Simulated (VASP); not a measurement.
Here is a VASP 6.6.1 calculation.

INCAR

```
SYSTEM = Mg
  PREC = Accurate
  ENCUT = 520
  EDIFF = 1E-6
  ISMEAR = 0
  SIGMA = 0.1
  LREAL = .FALSE.
  LASPH = .TRUE.
  NELM = 120
  ALGO = Normal
  ISIF = 2
  LWAVE = .FALSE.
  LCHARG = .FALSE.
  LDIPOL = .TRUE.
  IDIPOL = 3
  DIPOL = 0.5 0.5 0.500
  GGA = RP
  IVDW = 13
  NBANDS = 12
  GGA_COMPAT = .FALSE.
  NELMDL = -8
```

KPOINTS

```
Automatic mesh
0
G
  9 9 1
  0 0 0
```

Contents of POSCAR:

```
Mg
1.0
    3.1507531232      0.0000000000      0.0000000000
   -1.5753765616      2.7286322457      0.0000000000
    0.0000000000      0.0000000000     21.5730450679
Mg
4
Direct
    0.6666666667      0.3333333333      0.3244789958
    0.3333333333      0.6666666667      0.4414929986
    0.6666666667      0.3333333333      0.5571506550
    0.3333333333      0.6666666667      0.6771600136
```

Potentials or basis: VASP PAW PBE potentials, release 64 (Mg).

Launch:

```console
$ cat potpaw_PBE.64/Mg/POTCAR > POTCAR
$ mpirun -np 1 vasp_std > vasp.out
```

Task: What does it give for the largest force?

Result: 0.188 eV/Å.

Task: Predict the band gap on the k mesh.

Result: Zero (bands 4 and 5 overlap by 1.38 eV).

Forces on the atoms (eV/Å):
```
Mg   0.000  0.000 -0.188
Mg   0.000  0.000  0.064
Mg   0.000  0.000  0.034
Mg   0.000  0.000  0.090
```

Caveat: the PAW data sets were made with another functional, which shifts forces and pressure a little.

Cost: the RPBE+D4 single point behind this (4 atoms in its input) took 45 s (wall time) on one MPI rank of Intel Xeon 8481C. The host was shared with other jobs, which can slow a run.
